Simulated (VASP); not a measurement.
# C (C2/m) in VASP: a series of runs

Runs on C. Level: r2SCAN. Tasks: single point.

All numbers are computed with VASP 6.6.1; they aren't measurements. Logs are shortened: lines on timing, memory, paths and dates and some standing lists are left out, and cuts for length are marked.

## 1. The cell of the first run

Symmetry: C2/m, No. 12, monoclinic system. The conventional cell has a = 2.456 Å, b = 4.254 Å, c = 3.724 Å, α = 90.00°, β = 107.09°, γ = 90.00°. Within 1.9 Å of C (site symmetry 2) lie 3 C at 1.42 Å.

## 2. Single point, r2SCAN (strain +0.0375 x Voigt [0, 0, 0, 0, 1, 0])

File POSCAR:

```
C
1.0
    0.0667830686      2.1267565393      3.5617636578
    1.2947042729      0.0000000000      3.5847871804
    1.2279212043      2.1267565393      0.0230235226
C
2
Direct
    0.1667039277      0.8332960723      0.1667039277
    0.8332960723      0.1667039277      0.8332960723
```

File INCAR.step1:

```
  ALGO = Normal
  EDIFF = 1E-4
  ENCUT = 520
  GGA = PE
  ISMEAR = 0
  LASPH = True
  LCHARG = False
  LREAL = False
  LWAVE = True
  NBANDS = 11
  NELM = 100
  PREC = Accurate
  SIGMA = 0.05
```

File INCAR.step2:

```
  ALGO = Normal
  EDIFF = 1E-6
  ENCUT = 520
  ISIF = 2
  ISMEAR = 0
  ISTART = 1
  LASPH = True
  LCHARG = False
  LMIXTAU = True
  LREAL = False
  LWAVE = False
  METAGGA = R2SCAN
  NBANDS = 11
  NELM = 100
  PREC = Accurate
  SIGMA = 0.05
```

File KPOINTS:

```
k-points
0
Gamma
  14 14 14
```

Potentials or basis: VASP PAW PBE potentials, release 64 (C).

Started as:

```sh
$ cat potpaw_PBE.64/C/POTCAR > POTCAR
$ cp INCAR.step1 INCAR
$ mpirun -np 1 vasp_std > vasp.out
$ cp INCAR.step2 INCAR
$ mpirun -np 1 vasp_std > vasp.out
```

OUTCAR:

```text
EDIFF = 1E-6
   ENCUT = 520
   ISIF = 2
   ISMEAR = 0
   ISTART = 1
   LASPH = True
   LREAL = False
   METAGGA = R2SCAN
   NELM = 100
   PREC = Accurate

 ion  position               nearest neighbor table
   1  0.167  0.833  0.167-   2 1.42   2 1.42   2 1.42
   2  0.833  0.167  0.833-   1 1.42   1 1.42   1 1.42

  LATTYP: Found a base centered monoclinic cell.
 ALAT       =     2.4562740617
 B/A-ratio  =     1.7316931954
 C/A-ratio  =     1.5162676400
 COS(beta)  =    -0.2939006319

  Lattice vectors:

 A1 = (  -1.2279212043,  -2.1267565393,  -0.0230235226)
 A2 = (  -1.2279212043,   2.1267565393,  -0.0230235226)
 A3 = (   1.1611381357,   0.0000000000,  -3.5387401352)

Analysis of symmetry for initial positions (statically):
=====================================================================
 Subroutine PRICEL returns:
 Original cell was already a primitive cell.

 Routine SETGRP: Setting up the symmetry group for a
 base centered monoclinic supercell.

 Subroutine GETGRP returns: Found  4 space group operations
 (whereof  4 operations were pure point group operations)
 out of a pool of  4 trial point group operations.

The static configuration has the point symmetry C_2h.

Analysis of symmetry for dynamics (positions and initial velocities):
=====================================================================
 Subroutine PRICEL returns:
 Original cell was already a primitive cell.

 Routine SETGRP: Setting up the symmetry group for a
 base centered monoclinic supercell.

 Subroutine GETGRP returns: Found  4 space group operations
 (whereof  4 operations were pure point group operations)
 out of a pool of  4 trial point group operations.

The dynamic configuration has the point symmetry C_2h.

 Subroutine INISYM returns: Found  4 space group operations
 (whereof  4 operations are pure point group operations),
 and found     1 'primitive' translations

----------------------------------------------------------------------------------------

                                     Primitive cell

  volume of cell :      18.5965

  direct lattice vectors                    reciprocal lattice vectors
     0.066783069  2.126756539  3.561763658    -0.409968504  0.235099783  0.148066802
     1.294704273  0.000000000  3.584787180     0.404702407 -0.235099783  0.132791723
     1.227921204  2.126756539  0.023023523     0.409968504  0.235099783 -0.148066802

  length of vectors
     4.148941276  3.811424705  2.455893716     0.495247272  0.486507541  0.495247272

  position of ions in fractional coordinates (direct lattice)
     0.166703928  0.833296072  0.166703928
     0.833296072  0.166703928  0.833296072

  ion indices of the primitive-cell ions
   primitive index   ion index
                 1           1
                 2           2

----------------------------------------------------------------------------------------

 KPOINTS: k-points

Automatic generation of k-mesh.
 Grid dimensions read from file:
 generate k-points for:   14   14   14

 Generating k-lattice:

  Cartesian coordinates                     Fractional coordinates (reciprocal lattice)
    -0.029283465  0.016792842  0.010576200     0.071428571  0.000000000 -0.000000000
     0.028907315 -0.016792842  0.009485123     0.000000000  0.071428571  0.000000000
     0.029283465  0.016792842 -0.010576200    -0.000000000 -0.000000000  0.071428571

  Length of vectors
     0.035374805  0.034750539  0.035374805

  Shift w.r.t. Gamma in fractional coordinates (k-lattice)
     0.000000000  0.000000000  0.000000000

 Subroutine IBZKPT returns following result:
 ===========================================

 Found    744 irreducible k-points:

 Following reciprocal coordinates:
            Coordinates               Weight
  0.000000  0.000000  0.000000      1.000000
  0.071429 -0.000000  0.000000      4.000000
  0.142857 -0.000000  0.000000      4.000000
  0.214286  0.000000  0.000000      4.000000
  0.285714 -0.000000 -0.000000      4.000000
  0.357143 -0.000000  0.000000      4.000000
[... 16 lines left out ...]
  0.000000  0.142857 -0.000000      4.000000
  0.071429  0.142857  0.000000      4.000000
 [... further k-points ...]
   k-points           NKPTS =    744   k-points in BZ     NKDIM =    744   number of bands    NBANDS=     11
   number of dos      NEDOS =    301   number of ions     NIONS =      2
   total plane-waves  NPLWV =  16128
   dimension x,y,z NGX =    32 NGY =   28 NGZ =   18
   dimension x,y,z NGXF=    64 NGYF=   56 NGZF=   36
   ions per type =               2
   NGX,Y,Z   is equivalent  to a cutoff of  12.82, 12.21, 12.18 a.u.
   NGXF,Y,Z  is equivalent  to a cutoff of  25.64, 24.43, 24.37 a.u.
 SYSTEM =  unknown system
   PREC   = accura    normal or accurate (medium, high low for compatibility)
   ISTART =      1    job   : 0-new  1-cont  2-samecut
   ICHARG =      0    charge: 1-file 2-atom 10-const
   ISPIN  =      1    spin polarized calculation?
   LNONCOLLINEAR =      F non collinear calculations
   LSORBIT =      F    spin-orbit coupling
   LASPH  =      T    aspherical Exc in radial PAW
   ENCUT  =  520.0 eV  38.22 Ry    6.18 a.u.   7.71  7.09  4.57*2*pi/ulx,y,z
   NELM   =    100;   NELMIN=  2; NELMDL=  0     # of ELM steps
   EDIFF  = 0.1E-05   stopping-criterion for ELM
   LREAL  =      F    real-space projection
   EDIFFG = 0.1E-04   stopping-criterion for IOM
   NSW    =      0    number of steps for IOM
   IBRION =     -1    ionic relax: 0-MD 1-quasi-New 2-CG
   NFREE  =      0    steps in history (QN), initial steepest desc. (CG)
   ISIF   =      2    stress and relaxation
   ISYM   =      2    0-nonsym 1-usesym 2-fastsym
   POTIM  = 0.5000    time-step for ionic-motion
   TEBEG  =    0.0;   TEEND  =   0.0 temperature during run
   PSTRESS=    0.0 pullay stress
   NELECT =       8.0000    total number of electrons
   NUPDOWN=      -1.0000    fix difference up-down
   EMIN   =  10.00;   EMAX   =-10.00  energy-range for DOS
   EFERMI =   0.00;   METHOD = LEGACY
   ISMEAR =     0;   SIGMA  =   0.05  broadening in eV -4-tet -1-fermi 0-gaus
   EFERMI_NEDOS =   21; number of points for ismear=-14 and -15
   IALGO  =     38    algorithm
   IMIX   =      4    mixing-type and parameters
     AMIX     =   0.40;   BMIX     =  1.00
     AMIX_MAG =   1.60;   BMIX_MAG =  1.00
  volume/ion in A,a.u.               =       9.30        62.75
  Fermi-wavevector in a.u.,A,eV,Ry     =   1.235837  2.335394 20.780092  1.527294
  Thomas-Fermi vector in A             =   2.370470
   LORBIT       =      0    0 simple, 1 ext, 2 COOP (PROOUT), +10 PAW based schemes
   METAGGA = R2SCAN    functional components
   LHFCALC =     F    Hartree Fock is set to
   AEXX    =    0.0000 exact exchange contribution
   IVDW    =     0    specifies the selected vdW correction
   LEPSILON=     F    determine dielectric tensor
   LRPA    =     F    only Hartree local field effects (RPA)
 non-spin polarized calculation
 Gauss-broadening in eV      SIGMA  =   0.05
  energy-cutoff  :      520.00
  volume of cell :       18.60
 maximum number of plane-waves:       518
   NGX = 15   NGY = 15   NGZ =  9

 number of electron       8.0000000 magnetization

 Free energy of the ion-electron system (eV)
  ---------------------------------------------------
  ext. energy  EPLUGINS =         0.00000000
  ---------------------------------------------------
  free energy    TOTEN  =       -19.87469506 eV

  energy without entropy =      -19.87469506  energy(sigma->0) =      -19.87469506

 E-fermi :   4.2733     XC(G=0): -10.7185

 val. band max:        4.0522689588   @ k =   0.5000  -0.1429   0.3571
 cond. band min:       4.6526892711   @ k =  -0.1429   0.2143   0.2857
 fundamental gap:      0.6004203123
 Fermi energy:         4.2733033094

 k-point     1 :       0.0000    0.0000    0.0000
  band No.  band energies     occupation
      1     -16.7501      2.00000
      2      -3.1597      2.00000
      3       0.9741      2.00000
      4       0.9773      2.00000
      5       8.1210      0.00000
      6      12.8999      0.00000
      7      12.9495      0.00000
      8      16.6633      0.00000
      9      17.4854      0.00000
     10      28.1509      0.00000
     11      28.9932      0.00000

 k-point     2 :       0.0714   -0.0000    0.0000
  band No.  band energies     occupation
      1     -16.6185      2.00000
      2      -3.0380      2.00000
      3       0.4547      2.00000
      4       0.7025      2.00000
      5       8.3432      0.00000
      6      13.0086      0.00000
      7      13.4674      0.00000
      8      16.1653      0.00000
      9      17.7375      0.00000
     10      28.3919      0.00000
     11      28.5830      0.00000

 k-point     3 :       0.1429   -0.0000    0.0000
  band No.  band energies     occupation
      1     -16.2250      2.00000
      2      -2.6715      2.00000
      3      -0.9069      2.00000
      4       0.0287      2.00000
      5       9.0040      0.00000
      6      13.0360      0.00000
      7      14.8053      0.00000
      8      14.9758      0.00000
      9      18.5557      0.00000
     10      26.6171      0.00000
     11      29.6698      0.00000
[... 267 lines left out ...]
 k-point    23 :       0.0000    0.1429   -0.0000
  band No.  band energies     occupation
      1     -16.2287      2.00000
      2      -2.6349      2.00000
      3      -0.9113      2.00000
      4       0.0272      2.00000
      5       8.9135      0.00000
      6      13.0271      0.00000
      7      14.8458      0.00000
      8      14.9771      0.00000
      9      18.5350      0.00000
     10      26.7894      0.00000
     11      29.6180      0.00000

 k-point    24 :       0.0714    0.1429    0.0000
  band No.  band energies     occupation
      1     -16.6033      2.00000
      2      -3.1861      2.00000
      3       0.4507      2.00000
      4       0.7018      2.00000
      5       8.7169      0.00000
      6      13.0014      0.00000
      7      13.4674      0.00000
      8      16.1984      0.00000
      9      17.7198      0.00000
     10      27.9344      0.00000
     11      28.5233      0.00000

 [... further k-points ...]

------------------------ aborting loop because EDIFF is reached ----------------------------------------

  FORCE on cell =-STRESS in cart. coord.  units (eV):
  Direction    XX          YY          ZZ          XY          YZ          ZX
  --------------------------------------------------------------------------------------
  -------------------------------------------------------------------------------------
  Total        0.0951982      0.1127246     -0.0057233      0.0000000     -0.0000000     -0.0198234
  in kB        8.2017869      9.7117760     -0.4930904      0.0000000     -0.0000000     -1.7078866
  external PRESSURE =       5.8068242 kB  Pullay stress =       0.0000000 kB

 VOLUME and BASIS-vectors are now :
 -----------------------------------------------------------------------------
  energy-cutoff  :      520.00
  volume of cell :       18.60
      direct lattice vectors                 reciprocal lattice vectors
     0.066783069  2.126756539  3.561763658    -0.409968504  0.235099783  0.148066802
     1.294704273  0.000000000  3.584787180     0.404702407 -0.235099783  0.132791723
     1.227921204  2.126756539  0.023023523     0.409968504  0.235099783 -0.148066802

 POSITION                                       TOTAL-FORCE (eV/Angst)
 -----------------------------------------------------------------------------------
      1.29470      0.70908      3.58479         0.000000      0.001723     -0.000000
      1.29470      3.54444      3.58479        -0.000000     -0.001723      0.000000
 -----------------------------------------------------------------------------------
    total drift:                               -0.000000     -0.000000      0.000000

  FREE ENERGIE OF THE ION-ELECTRON SYSTEM (eV)
  ---------------------------------------------------
  free  energy   TOTEN  =       -19.8746950587 eV

  energy  without entropy=      -19.8746950587  energy(sigma->0) =      -19.87469506
```

Wall time 4.2 min (1 thread of Intel Xeon 6975P-C (Granite Rapids), shared host); peak memory 0.24 GiB.

Results:

```yaml
Free_energy: -19.8747 eV
Pressure: 0.6 GPa
```

Caveat: the cell differs from its parent crystal (strain +0.0375 x Voigt [0, 0, 0, 0, 1, 0]); the PAW data sets were made with another functional, which shifts forces and pressure a little.

## 3. Single point, r2SCAN (strain +0.0225 x Voigt [0, 0, 0, 0, 1, 0])

File POSCAR:

```
C
1.0
    0.0400698412      2.1267565393      3.5617636578
    1.2679910455      0.0000000000      3.5755777713
    1.2279212043      2.1267565393      0.0138141135
C
2
Direct
    0.1667039277      0.8332960723      0.1667039277
    0.8332960723      0.1667039277      0.8332960723
```

File INCAR.step1:

```
SYSTEM = C
PREC = Accurate
ENCUT = 520
ISMEAR = 0
SIGMA = 0.05
LREAL = .False.
LASPH = .True.
NELM = 80
NBANDS = 11
GGA = PE
ALGO = Normal
EDIFF = 1E-4
LWAVE = .True.
LCHARG = .False.
```

File INCAR.step2:

```
SYSTEM = C
PREC = Accurate
ENCUT = 520
EDIFF = 1E-6
ISMEAR = 0
SIGMA = 0.05
LREAL = .False.
LASPH = .True.
NELM = 80
ALGO = Normal
ISIF = 2
LWAVE = .False.
LCHARG = .False.
METAGGA = R2SCAN
LMIXTAU = .True.
NBANDS = 11
ISTART = 1
```

File KPOINTS:

```
Automatic mesh
0
Gamma
  14 14 14
  0 0 0
```

Potentials or basis: VASP PAW PBE potentials, release 64 (C).

Started as:

```sh
$ cat potpaw_PBE.64/C/POTCAR > POTCAR
$ cp INCAR.step1 INCAR
$ mpirun -np 1 vasp_std > vasp.out
$ cp INCAR.step2 INCAR
$ mpirun -np 1 vasp_std > vasp.out
```

Run time: 3.5 min. Hardware: 1 thread of Intel Xeon 6975P-C (Granite Rapids), shared host; peak memory 0.24 GiB.

Results (log left out):

- Free energy: -19.8749 eV
- Pressure: 0.6 GPa

Stress tensor (GPa, compression positive):
```
 0.94  0.00 -0.10
 0.00  0.99  0.00
-0.10  0.00 -0.08
```

Caveat: the cell differs from its parent crystal (strain +0.0225 x Voigt [0, 0, 0, 0, 1, 0]); the PAW data sets were made with another functional, which shifts forces and pressure a little.

## 4. Single point, r2SCAN (strain +0.0075 x Voigt [0, 0, 0, 0, 1, 0])

File POSCAR:

```
C
1.0
    0.0133566137      2.1267565393      3.5617636578
    1.2412778180      0.0000000000      3.5663683623
    1.2279212043      2.1267565393      0.0046047045
C
2
Direct
    0.1667039277      0.8332960723      0.1667039277
    0.8332960723      0.1667039277      0.8332960723
```

File INCAR.step1:

```
  PREC = Accurate
  ENCUT = 520
  ISMEAR = 0
  SIGMA = 0.05
  LREAL = F
  LASPH = T
  NELM = 60
  NBANDS = 11
  GGA = PE
  ALGO = Normal
  EDIFF = 1E-4
  LWAVE = T
  LCHARG = F
```

File INCAR.step2:

```
  PREC = Accurate
  ENCUT = 520
  EDIFF = 1E-6
  ISMEAR = 0
  SIGMA = 0.05
  LREAL = F
  LASPH = T
  NELM = 60
  ALGO = Normal
  ISIF = 2
  LWAVE = F
  LCHARG = T
  METAGGA = R2SCAN
  LMIXTAU = T
  LELF = T
  LVHAR = T
  NBANDS = 11
  ISTART = 1
```

File KPOINTS:

```
Automatic mesh
0
Gamma
  14 14 14
```

Started as:

```sh
$ cat potpaw_PBE.64/C/POTCAR > POTCAR
$ cp INCAR.step1 INCAR
$ mpirun -np 1 vasp_std > vasp.out
$ cp INCAR.step2 INCAR
$ mpirun -np 1 vasp_std > vasp.out
```

It took 4.2 min on 1 thread of Intel Xeon 6975P-C (Granite Rapids), shared host; peak memory 0.24 GiB.

Results (log left out):

| Property | Result |
| --- | --- |
| Free energy | -19.8751 eV |
| Pressure | 0.6 GPa |

Stress tensor (GPa, compression positive):
```
 1.01  0.00 -0.03
 0.00  1.01  0.00
-0.03  0.00 -0.08
```

Caveat: the cell differs from its parent crystal (strain +0.0075 x Voigt [0, 0, 0, 0, 1, 0]); the PAW data sets were made with another functional, which shifts forces and pressure a little.

## 5. Summary

| cell | pressure (GPa) |
| --- | --- |
| a = 4.149, b = 3.811, c = 2.456 Å, angles 79.7, 62.6, 35.6°, 2 atoms | 0.6 |
| a = 4.149, b = 3.794, c = 2.456 Å, angles 80.1, 63.0, 35.7°, 2 atoms | 0.6 |
| a = 4.148, b = 3.776, c = 2.456 Å, angles 80.4, 63.4, 35.7°, 2 atoms | 0.6 |

Alike in all rows: task single point; level r2SCAN; potentials or basis VASP PAW PBE potentials, release 64 (C); no spin polarisation; k mesh 14 × 14 × 14; cutoff (eV) 520; smearing gaussian 0.05 eV.

Caveats: the PAW data sets were made with another functional, which shifts forces and pressure a little.

Total energies depend on the potentials used, so only differences within one code and one set of settings carry meaning.
